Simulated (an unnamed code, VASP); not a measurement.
# One calculation of Mg2ZnO3, two programs

Contents of INCAR:

```
SYSTEM = Mg2ZnO3
PREC = Accurate ; ENCUT = 520
EDIFF = 1E-7 ; ISMEAR = 0
SIGMA = 0.01 ; LREAL = .FALSE.
LASPH = .TRUE. ; NELM = 150
ALGO = Normal ; ISIF = 2
LWAVE = .FALSE. ; LCHARG = .FALSE.
LDAU = .TRUE. ; LDAUTYPE = 2
LDAUL = -1 2 -1 ; LDAUU = 0 3 0
LDAUJ = 0 0 0 ; LDAUPRINT = 1
GGA = PS ; NBANDS = 26
```

KPOINTS

```
Automatic mesh
0
G
  12 12 4
  0 0 0
```

Contents of POSCAR:

```
Mg2ZnO3
1.0
    3.0329990000      0.0000000000      0.0000000000
   -1.5164990000      2.6266540000      0.0000000000
    0.0000000000      0.0000000000      7.4033160000
Mg Zn O
2 1 3
Direct
    0.3333333333      0.6666666667      0.6658000000
    0.6666666667      0.3333333333      0.3342000000
    0.0000000000      0.0000000000      0.0000000000
    0.3333333333      0.6666666667      0.1726190000
    0.6666666667      0.3333333333      0.8273810000
    0.0000000000      0.0000000000      0.5000000000
```

Input for the unnamed code:

```yaml
crystal:
  lattice:
    - [3.032999, 0.0, 0.0]
    - [-1.516499, 2.626654, 0.0]
    - [0.0, 0.0, 7.403316]
  atoms:
    - { symbol: Mg, position: [0.3333333333333333, 0.6666666666666666, 0.6658] }
    - { symbol: Mg, position: [0.6666666666666666, 0.3333333333333333, 0.3342] }
    - { symbol: Zn, position: [0.0, 0.0, 0.0] }
    - { symbol: O, position: [0.3333333333333333, 0.6666666666666666, 0.172619] }
    - { symbol: O, position: [0.6666666666666666, 0.3333333333333333, 0.827381] }
    - { symbol: O, position: [0.0, 0.0, 0.5] }
basis:
  ecutwfc: 550.0
kpoints:
  mp_grid:
    grid: [12, 12, 4]
hamiltonian:
  xc: pbesol
  hubbard:
    - { species: Zn, l: d, u_eff: 3.0 }
scf:
  convergence:
    dr2_threshold: 1.0e-09
  occupations:
    method: gaussian
    width: 0.01
output:
  eigenvalues: true
```

Alike in both runs: task single point; functional PBEsol; k mesh 12 × 12 × 4; occupations gaussian, width 0.01 eV; no spin polarisation; Hubbard terms Zn d U = 3.0 eV.

|  | VASP | unnamed code |
| --- | --- | --- |
| version | VASP 6.6.1 | unnamed code |
| potentials or method | VASP PAW PBE potentials, release 64 (Mg, Zn, O), cutoff 520 eV | plane waves, PAW |
| valence electrons in the cell | 34 | 50 |

|  | VASP | unnamed code | unnamed code less VASP |
| --- | --- | --- | --- |
| gap on the k mesh at the Fermi level (eV) | 2.97 | 2.93 | -0.040 |

VASP's potentials were made for PBE, not for PBEsol. The programs project onto different local orbitals, so the same U acts differently, and such runs can settle in different states. VASP's potentials hold 34 valence electrons a cell and the unnamed code's 50, so a difference there can come from the potentials and not from the codes.
